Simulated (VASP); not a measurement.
# Si (Cmm2) in VASP: notebook

The runs below take Si through single point, with PBE.

Everything below comes from runs of VASP 6.6.1. Logs are shortened: lines on timing, memory, paths and dates and some standing lists are left out, and cuts for length are marked.

### Step 1. The cell of the first run

Symmetry: Cmm2, No. 35, orthorhombic system. Conventional cell: a = 7.681 Å, b = 7.681 Å, c = 5.431 Å, α = 90.00°, β = 90.00°, γ = 90.00°. Within 2.8 Å of Si (site symmetry mm2) lie 4 Si at 2.12 to 2.64 Å. Within 3.1 Å of Si (site symmetry mm2) lie 4 Si at 2.35 Å. Within 3.1 Å of Si (site symmetry 2) lie 4 Si at 2.35 Å. Si (site symmetry m) has 4 Si at 2.35 to 2.64 Å within 3.1 Å. Si (site symmetry m) has 4 Si at 2.12 to 2.35 Å within 2.8 Å.

### Step 2. Single point, PBE (atom 1 (Si) moved -0.450 Å along Cartesian [0 0 1])

Contents of INCAR:

```
SYSTEM = Si
  PREC = Accurate
  ENCUT = 520
  EDIFF = 1E-7
  ISMEAR = 0
  SIGMA = 0.05
  LREAL = .False.
  LASPH = .True.
  NELM = 100
  ALGO = Normal
  ISIF = 2
  LWAVE = .False.
  LCHARG = .False.
  GGA = PE
  NBANDS = 26
```

Contents of KPOINTS:

```
regular mesh
0
Gamma
  6 6 6
  0 0 0
```

Contents of POSCAR:

```
Si
1.0
    5.4309400000      0.0000000000      0.0000000000
    0.0000000000     -5.4309400000      0.0000000000
    0.0000000000      0.0000000000     -5.4309400000
Si
8
Direct
    0.5000000000      0.0000000000      0.0828585843
    0.0000000000      0.5000000000      0.0000000000
    0.0000000000      0.0000000000      0.5000000000
    0.5000000000      0.5000000000      0.5000000000
    0.7500000000      0.7500000000      0.7500000000
    0.2500000000      0.2500000000      0.7500000000
    0.2500000000      0.7500000000      0.2500000000
    0.7500000000      0.2500000000      0.2500000000
```

Potentials or basis: VASP PAW PBE potentials, release 64 (Si).

Started as:

```console
cat potpaw_PBE.64/Si/POTCAR > POTCAR
mpirun -np 1 vasp_std > vasp.out
```

OUTCAR:

```text
SYSTEM = Si
   PREC = Accurate
   ENCUT = 520
   EDIFF = 1E-7
   ISMEAR = 0
   LREAL = .False.
   LASPH = .True.
   NELM = 100
   ISIF = 2
   GGA = PE

 ion  position               nearest neighbor table
   1  0.500  0.000  0.083-   7 2.12   8 2.12   5 2.64   6 2.64
   2  0.000  0.500  0.000-   5 2.35   6 2.35   7 2.35   8 2.35
   3  0.000  0.000  0.500-   5 2.35   6 2.35   7 2.35   8 2.35
   4  0.500  0.500  0.500-   5 2.35   6 2.35   7 2.35   8 2.35
   5  0.750  0.750  0.750-   2 2.35   3 2.35   4 2.35   1 2.64
   6  0.250  0.250  0.750-   2 2.35   3 2.35   4 2.35   1 2.64
   7  0.250  0.750  0.250-   1 2.12   2 2.35   3 2.35   4 2.35
   8  0.750  0.250  0.250-   1 2.12   2 2.35   3 2.35   4 2.35

  LATTYP: Found a simple cubic cell.
 ALAT       =     5.4309400000

  Lattice vectors:

 A1 = (   5.4309400000,   0.0000000000,   0.0000000000)
 A2 = (   0.0000000000,  -5.4309400000,   0.0000000000)
 A3 = (   0.0000000000,   0.0000000000,  -5.4309400000)

Analysis of symmetry for initial positions (statically):
=====================================================================
 Subroutine PRICEL returns:
 Original cell was already a primitive cell.

 Routine SETGRP: Setting up the symmetry group for a
 simple cubic supercell.

 Subroutine GETGRP returns: Found  4 space group operations
 (whereof  2 operations were pure point group operations)
 out of a pool of 48 trial point group operations.

The static configuration has the point symmetry C_2 .
 The point group associated with its full space group is C_2v.

Analysis of symmetry for dynamics (positions and initial velocities):
=====================================================================
 Subroutine PRICEL returns:
 Original cell was already a primitive cell.

 Routine SETGRP: Setting up the symmetry group for a
 simple cubic supercell.

 Subroutine GETGRP returns: Found  4 space group operations
 (whereof  2 operations were pure point group operations)
 out of a pool of 48 trial point group operations.

The dynamic configuration has the point symmetry C_2 .
 The point group associated with its full space group is C_2v.

 Subroutine INISYM returns: Found  4 space group operations
 (whereof  2 operations are pure point group operations),
 and found     1 'primitive' translations

----------------------------------------------------------------------------------------

                                     Primitive cell

  volume of cell :     160.1862

  direct lattice vectors                    reciprocal lattice vectors
     5.430940000  0.000000000  0.000000000     0.184130187  0.000000000  0.000000000
     0.000000000 -5.430940000  0.000000000     0.000000000 -0.184130187  0.000000000
     0.000000000  0.000000000 -5.430940000     0.000000000  0.000000000 -0.184130187

  length of vectors
     5.430940000  5.430940000  5.430940000     0.184130187  0.184130187  0.184130187

  position of ions in fractional coordinates (direct lattice)
     0.500000000  0.000000000  0.082858584
     0.000000000  0.500000000  0.000000000
     0.000000000  0.000000000  0.500000000
     0.500000000  0.500000000  0.500000000
     0.750000000  0.750000000  0.750000000
     0.250000000  0.250000000  0.750000000
     0.250000000  0.750000000  0.250000000
     0.750000000  0.250000000  0.250000000

  ion indices of the primitive-cell ions
   primitive index   ion index
                 1           1
                 2           2
                 3           3
                 4           4
                 5           5
                 6           6
                 7           7
                 8           8

----------------------------------------------------------------------------------------

 KPOINTS: regular mesh

Automatic generation of k-mesh.
 Grid dimensions read from file:
 generate k-points for:    6    6    6

 Generating k-lattice:

  Cartesian coordinates                     Fractional coordinates (reciprocal lattice)
     0.030688365  0.000000000  0.000000000     0.166666667  0.000000000  0.000000000
     0.000000000 -0.030688365  0.000000000     0.000000000  0.166666667  0.000000000
     0.000000000  0.000000000 -0.030688365     0.000000000  0.000000000  0.166666667

  Length of vectors
     0.030688365  0.030688365  0.030688365

  Shift w.r.t. Gamma in fractional coordinates (k-lattice)
     0.000000000  0.000000000  0.000000000

 Subroutine IBZKPT returns following result:
 ===========================================

 Found     52 irreducible k-points:

 Following reciprocal coordinates:
            Coordinates               Weight
  0.000000  0.000000  0.000000      1.000000
  0.166667  0.000000  0.000000      4.000000
  0.000000  0.000000  0.166667      2.000000
  0.333333  0.000000  0.000000      4.000000
  0.000000  0.000000  0.333333      2.000000
  0.500000  0.000000  0.000000      2.000000
[... 16 lines left out ...]
  0.333333  0.000000  0.500000      4.000000
[... 83 lines left out ...]
[... 18 lines left out ...]
     25       8.7262      0.00000
     26       9.0781      0.00000

 k-point     2 :       0.1667    0.0000    0.0000
  band No.  band energies     occupation
      1      -6.1223      2.00000
      2      -3.3916      2.00000
      3      -2.4486      2.00000
      4      -2.0587      2.00000
      5      -1.9930      2.00000
      6      -1.4278      2.00000
[... 18 lines left out ...]
     25       9.1367      0.00000
     26       9.7069      0.00000

 k-point     3 :       0.0000    0.0000    0.1667
  band No.  band energies     occupation
      1      -6.1306      2.00000
      2      -3.3360      2.00000
      3      -2.3995      2.00000
      4      -2.0471      2.00000
      5      -1.9869      2.00000
      6      -1.6932      2.00000
[... 18 lines left out ...]
     25       9.1899      0.00000
     26       9.7728      0.00000

 k-point     4 :       0.3333    0.0000    0.0000
  band No.  band energies     occupation
      1      -5.7643      2.00000
      2      -4.3640      2.00000
      3      -2.3551      2.00000
      4      -1.9966      2.00000
      5      -1.9121      2.00000
      6      -1.3386      2.00000
[... 18 lines left out ...]
     25      10.2066      0.00000
     26      10.3213      0.00000

 k-point     5 :       0.0000    0.0000    0.3333
  band No.  band energies     occupation
      1      -5.8133      2.00000
      2      -4.2393      2.00000
      3      -2.3411      2.00000
      4      -1.9804      2.00000
      5      -1.9066      2.00000
      6      -1.5904      2.00000
[... 18 lines left out ...]
     25      10.2276      0.00000
     26      10.2527      0.00000

 k-point     6 :       0.5000    0.0000    0.0000
  band No.  band energies     occupation
      1      -5.2327      2.00000
      2      -5.1099      2.00000
      3      -2.3001      2.00000
      4      -1.9634      2.00000
      5      -1.8684      2.00000
      6      -1.2994      2.00000
[... 427 lines left out ...]
 k-point    21 :       0.5000    0.3333    0.0000
  band No.  band energies     occupation
      1      -4.8335      2.00000
      2      -4.6748      2.00000
      3      -3.5728      2.00000
      4      -3.3537      2.00000
      5      -0.7053      2.00000
      6      -0.0718      2.00000
[... 18 lines left out ...]
     25      10.4333      0.00000
     26      10.7751      0.00000

 k-point    22 :       0.0000    0.5000    0.3333
  band No.  band energies     occupation
      1      -4.9008      2.00000
      2      -4.6877      2.00000
      3      -3.4472      2.00000
      4      -3.3053      2.00000
      5      -0.5521      2.00000
      6      -0.4036      2.00000
[... 18 lines left out ...]
     25      10.5450      0.00000
     26      10.6487      0.00000

 k-point    23 :       0.3333    0.0000    0.5000
  band No.  band energies     occupation
      1      -5.0788      2.00000
      2      -4.3443      2.00000
      3      -3.7728      2.00000
      4      -3.1329      2.00000
      5      -0.6105      2.00000
      6      -0.4331      2.00000
[... 18 lines left out ...]
     25      10.5880      0.00000
     26      10.9328      0.00000

 k-point    24 :       0.5000    0.5000    0.0000
  band No.  band energies     occupation
      1      -4.5201      2.00000
      2      -4.2995      2.00000
      3      -4.0173      2.00000
      4      -3.9210      2.00000
      5       0.0018      2.00000
      6       0.0186      2.00000
[... 18 lines left out ...]
     25      10.7163      0.00000
     26      10.9987      0.00000

 [... further k-points ...]

------------------------ aborting loop because EDIFF is reached ----------------------------------------

  FORCE on cell =-STRESS in cart. coord.  units (eV):
  Direction    XX          YY          ZZ          XY          YZ          ZX
  --------------------------------------------------------------------------------------
  -------------------------------------------------------------------------------------
  Total        5.0222426      5.0222426      1.3113562     -5.0924085      0.0000000      0.0000000
  in kB       50.2323218     50.2323218     13.1161458    -50.9341193      0.0000000      0.0000000
  external PRESSURE =      37.8602631 kB  Pullay stress =       0.0000000 kB

 VOLUME and BASIS-vectors are now :
 -----------------------------------------------------------------------------
  energy-cutoff  :      520.00
  volume of cell :      160.19
      direct lattice vectors                 reciprocal lattice vectors
     5.430940000  0.000000000  0.000000000     0.184130187  0.000000000  0.000000000
     0.000000000 -5.430940000  0.000000000     0.000000000 -0.184130187  0.000000000
     0.000000000  0.000000000 -5.430940000     0.000000000  0.000000000 -0.184130187

 POSITION                                       TOTAL-FORCE (eV/Angst)
 -----------------------------------------------------------------------------------
      2.71547      0.00000     -0.45000         0.000000      0.000000      5.325504
      0.00000     -2.71547      0.00000         0.000000      0.000000      0.666163
      0.00000      0.00000     -2.71547         0.000000      0.000000     -0.404565
      2.71547     -2.71547     -2.71547         0.000000      0.000000     -0.404565
      4.07320     -4.07320     -4.07320        -0.603773     -0.603773     -1.048416
      1.35773     -1.35773     -4.07320         0.603773      0.603773     -1.048416
      1.35773     -4.07320     -1.35773        -1.730060      1.730060     -1.542852
      4.07320     -1.35773     -1.35773         1.730060     -1.730060     -1.542852
 -----------------------------------------------------------------------------------
    total drift:                               -0.000000     -0.000000      0.000002

  FREE ENERGIE OF THE ION-ELECTRON SYSTEM (eV)
  ---------------------------------------------------
  free  energy   TOTEN  =       -42.0858141966 eV

  energy  without entropy=      -42.0850206366  energy(sigma->0) =      -42.08541742
```

It took 77 s on 1 thread of Intel Xeon 6975P-C (Granite Rapids), shared host; peak memory 0.31 GiB.

Results:

* Free energy: -42.0858 eV
* Pressure: 3.8 GPa
* Largest force: 5.326 eV/Å
* Band gap on the k mesh: zero (bands 16 and 17 overlap by 0.01 eV)

Forces on the atoms (eV/Å):
```
Si   0.000  0.000  5.326
Si   0.000  0.000  0.666
Si   0.000  0.000 -0.405
Si   0.000  0.000 -0.405
Si  -0.604 -0.604 -1.048
Si   0.604  0.604 -1.048
Si  -1.730  1.730 -1.543
Si   1.730 -1.730 -1.543
```

Caveat: the cell differs from its parent crystal (atom 1 (Si) moved -0.450 Å along Cartesian [0 0 1]); the cell stands under pressure; semilocal functionals underestimate gaps, and a narrow one can read as zero; forces of over 1 eV/Å act on the atoms, so gaps and moduli don't describe the material at rest.

### Step 3. Single point, PBE (atom 1 (Si) moved +0.360 Å along Cartesian [0 0 1])

Contents of INCAR:

```
SYSTEM = Si
ALGO = Normal
EDIFF = 1E-6
ENCUT = 520
GGA = PE
ISIF = 2
ISMEAR = 0
LASPH = .TRUE.
LCHARG = .FALSE.
LREAL = .FALSE.
LWAVE = .FALSE.
NBANDS = 26
NELM = 100
PREC = Accurate
SIGMA = 0.05
```

Contents of KPOINTS:

```
k-points
0
G
  6 6 6
  0 0 0
```

Edit POSCAR of step 2 so:

```diff
@@ -8,3 +8,3 @@
 Direct
-    0.5000000000      0.0000000000      0.0828585843
+    0.5000000000      0.0000000000     -0.0662868675
     0.0000000000      0.5000000000      0.0000000000
```

Potentials or basis: VASP PAW PBE potentials, release 64 (Si).

Started as:

```console
cat potpaw_PBE.64/Si/POTCAR > POTCAR
mpirun -np 1 vasp_std > vasp.out
```

Run time: 62 s. Hardware: 1 thread of Intel Xeon 6975P-C (Granite Rapids), shared host; peak memory 0.3 GiB.

Results (log left out):

```yaml
Free_energy: -42.5297 eV
Pressure: 3.2 GPa
Largest_force: 4.505 eV/Å
Band_gap_on_the_k_mesh: 0.14 eV (least direct gap 0.29 eV)
```

Forces in eV/Å, atoms in the order of the input:
```
Si   0.000  0.000 -4.505
Si   0.000  0.000 -0.571
Si   0.000  0.000  0.322
Si   0.000  0.000  0.322
Si   1.295  1.295  1.280
Si  -1.295 -1.295  1.280
Si   0.551 -0.551  0.936
Si  -0.551  0.551  0.936
```

Stress tensor (GPa, compression positive):
```
3.96 3.90 0.00
3.90 3.96 0.00
0.00 0.00 1.55
```

Levels at points of the mesh, in eV from the valence-band top:
```csv
k point,band 14,band 15,band 16,band 17,band 18,band 19
"(0.00, 0.00, 0.00)",-0.67,-0.37,-0.12,0.16,0.26,0.41
"(0.50, 0.00, 0.00)",-2.19,-2.02,-1.96,0.78,0.78,2.63
"(0.00, 0.00, 0.50)",-2.40,-2.04,-1.66,0.57,0.90,2.76
"(0.50, 0.50, 0.00)",-1.73,-1.57,-1.09,1.65,2.07,2.13
"(0.00, 0.50, 0.50)",-1.65,-1.48,-1.29,1.89,1.98,2.14
"(0.50, 0.50, 0.50)",-1.44,-1.20,-0.78,1.06,1.15,1.21
```

Caveat: the cell differs from its parent crystal (atom 1 (Si) moved +0.360 Å along Cartesian [0 0 1]); the cell stands under pressure; forces of over 1 eV/Å act on the atoms, so gaps and moduli don't describe the material at rest. A k mesh can miss the band edges.

### Step 4. Single point, PBE (atom 1 (Si) moved -0.270 Å along Cartesian [0 0 1])

Contents of INCAR:

```
  ALGO = Normal
  EDIFF = 1E-6
  ENCUT = 520
  GGA = PE
  ISIF = 2
  ISMEAR = 0
  LASPH = True
  LCHARG = True
  LELF = True
  LREAL = False
  LVHAR = True
  LWAVE = False
  NBANDS = 26
  NELM = 80
  PREC = Accurate
  SIGMA = 0.05
```

Contents of KPOINTS:

```
k-points
0
Gamma
  6 6 6
```

Edit POSCAR of step 3 so:

```diff
@@ -8,3 +8,3 @@
 Direct
-    0.5000000000      0.0000000000     -0.0662868675
+    0.5000000000      0.0000000000      0.0497151506
     0.0000000000      0.5000000000      0.0000000000
```

Started as:

```console
cat potpaw_PBE.64/Si/POTCAR > POTCAR
mpirun -np 1 vasp_std > vasp.out
```

Run time: 1.7 min. Hardware: 1 thread of Intel Xeon 6975P-C (Granite Rapids), shared host; peak memory 0.31 GiB.

The run converged. Its results:

| Item | Value |
| --- | --- |
| Free energy | -42.8916 eV |
| Pressure | 2.6 GPa |
| Largest force | 3.516 eV/Å |
| Band gap on the k mesh | 0.23 eV |

Forces in eV/Å, atoms in the order of the input:
```
Si   0.000  0.000  3.516
Si   0.000  0.000  0.445
Si   0.000  0.000 -0.245
Si   0.000  0.000 -0.245
Si  -0.469 -0.469 -0.765
Si   0.469  0.469 -0.765
Si  -0.898  0.898 -0.971
Si   0.898 -0.898 -0.971
```

Stress tensor (GPa, compression positive):
```
 3.09 -2.83  0.00
-2.83  3.09  0.00
 0.00  0.00  1.72
```

Levels at points of the mesh, in eV from the valence-band top:
| k point | band 12 | band 13 | band 14 | band 15 | band 16 | band 17 | band 18 | band 19 | band 20 | band 21 |
| --- | --- | --- | --- | --- | --- | --- | --- | --- | --- | --- |
| (0.00, 0.00, 0.00) | -3.06 | -2.91 | -0.54 | -0.28 | 0.00 | 0.23 | 0.27 | 0.46 | 0.48 | 0.64 |
| (0.50, 0.00, 0.00) | -3.66 | -2.14 | -2.13 | -2.04 | -2.00 | 0.85 | 0.85 | 2.77 | 2.78 | 3.69 |
| (0.00, 0.00, 0.50) | -3.62 | -2.57 | -2.29 | -2.01 | -1.73 | 0.71 | 0.95 | 2.82 | 3.04 | 3.76 |
| (0.50, 0.50, 0.00) | -3.86 | -2.02 | -1.64 | -1.53 | -1.16 | 1.82 | 2.15 | 2.20 | 2.57 | 4.21 |
| (0.00, 0.50, 0.50) | -3.87 | -1.74 | -1.59 | -1.49 | -1.33 | 2.03 | 2.10 | 2.20 | 2.25 | 4.26 |
| (0.50, 0.50, 0.50) | -1.47 | -1.43 | -1.40 | -1.23 | -0.89 | 1.19 | 1.22 | 1.28 | 1.35 | 2.72 |

Caveat: the cell differs from its parent crystal (atom 1 (Si) moved -0.270 Å along Cartesian [0 0 1]); forces of over 1 eV/Å act on the atoms, so gaps and moduli don't describe the material at rest.

### Step 5. Single point, PBE (atom 1 (Si) moved +0.180 Å along Cartesian [0 0 1])

Contents of INCAR:

```
SYSTEM = Si
ALGO     = Normal         ! electronic algorithm
EDIFF    = 1E-6           ! SCF threshold, eV
ENCUT    = 520            ! plane-wave cutoff, eV
GGA      = PE             ! functional
ISIF     = 2              ! what is computed and relaxed
ISMEAR   = 0              ! smearing method
LASPH    = .True.         ! aspherical terms in the spheres
LCHARG   = .False.        ! write CHGCAR
LREAL    = .False.        ! projectors in reciprocal space
LWAVE    = .False.        ! write WAVECAR
NBANDS   = 26             ! bands
NELM     = 80             ! most SCF steps
PREC     = Accurate       ! precision mode
SIGMA    = 0.05           ! smearing width, eV
```

Contents of KPOINTS:

```
k-points
0
Gamma
  6 6 6
  0 0 0
```

Edit POSCAR of step 4 so:

```diff
@@ -8,3 +8,3 @@
 Direct
-    0.5000000000      0.0000000000      0.0497151506
+    0.5000000000      0.0000000000     -0.0331434337
     0.0000000000      0.5000000000      0.0000000000
```

Started as:

```console
cat potpaw_PBE.64/Si/POTCAR > POTCAR
mpirun -np 1 vasp_std > vasp.out
```

Wall time 71 s (1 thread of Intel Xeon 6975P-C (Granite Rapids), shared host); peak memory 0.31 GiB.

Results (log left out):

```yaml
Free_energy: -43.1592 eV
Pressure: 2.3 GPa
Largest_force: 2.414 eV/Å
Band_gap_on_the_k_mesh: 0.30 eV
```

Forces in eV/Å, atoms in the order of the input:
```
Si   0.000  0.000 -2.414
Si   0.000  0.000 -0.307
Si   0.000  0.000  0.165
Si   0.000  0.000  0.165
Si   0.548  0.548  0.645
Si  -0.548 -0.548  0.645
Si   0.354 -0.354  0.550
Si  -0.354  0.354  0.550
```

Stress tensor (GPa, compression positive):
```
2.46 1.83 0.00
1.83 2.46 0.00
0.00 0.00 1.84
```

Levels at points of the mesh, in eV from the valence-band top:
| k point | band 13 | band 14 | band 15 | band 16 | band 17 | band 18 | band 19 | band 20 |
| --- | --- | --- | --- | --- | --- | --- | --- | --- |
| (0.00, 0.00, 0.00) | -2.94 | -0.41 | -0.22 | 0.00 | 0.30 | 0.37 | 0.50 | 0.51 |
| (0.50, 0.00, 0.00) | -2.10 | -2.10 | -2.06 | -2.04 | 0.91 | 0.91 | 2.87 | 2.87 |
| (0.00, 0.00, 0.50) | -2.39 | -2.20 | -2.01 | -1.82 | 0.82 | 0.97 | 2.87 | 3.01 |
| (0.50, 0.50, 0.00) | -1.84 | -1.58 | -1.51 | -1.25 | 1.98 | 2.21 | 2.25 | 2.49 |
| (0.00, 0.50, 0.50) | -1.65 | -1.55 | -1.49 | -1.38 | 2.14 | 2.19 | 2.24 | 2.28 |
| (0.50, 0.50, 0.50) | -1.39 | -1.37 | -1.28 | -1.04 | 1.28 | 1.28 | 1.33 | 1.37 |

Caveat: the cell differs from its parent crystal (atom 1 (Si) moved +0.180 Å along Cartesian [0 0 1]); forces of over 1 eV/Å act on the atoms, so gaps and moduli don't describe the material at rest.

### Step 6. Summary

| cell | gap on the mesh (eV) | pressure (GPa) | largest force (eV/Å) |
| --- | --- | --- | --- |
| as given, atomic positions A | none | 3.8 | 5.33 |
| as given, atomic positions B | 0.14 | 3.2 | 4.51 |
| as given, atomic positions C | 0.23 | 2.6 | 3.52 |
| as given, atomic positions D | 0.30 | 2.3 | 2.41 |

Alike in all rows: task single point; level PBE; potentials or basis VASP PAW PBE potentials, release 64 (Si); no spin polarisation; k mesh 6 × 6 × 6; cutoff (eV) 520; smearing gaussian 0.05 eV.

Caveats: forces of over 1 eV/Å act on the atoms, so gaps and moduli don't describe the material at rest; the cell stands under pressure (at least some runs); semilocal functionals underestimate gaps, and a narrow one can read as zero (at least some runs).

Total energies depend on the potentials used, so only differences within one code and one set of settings carry meaning.
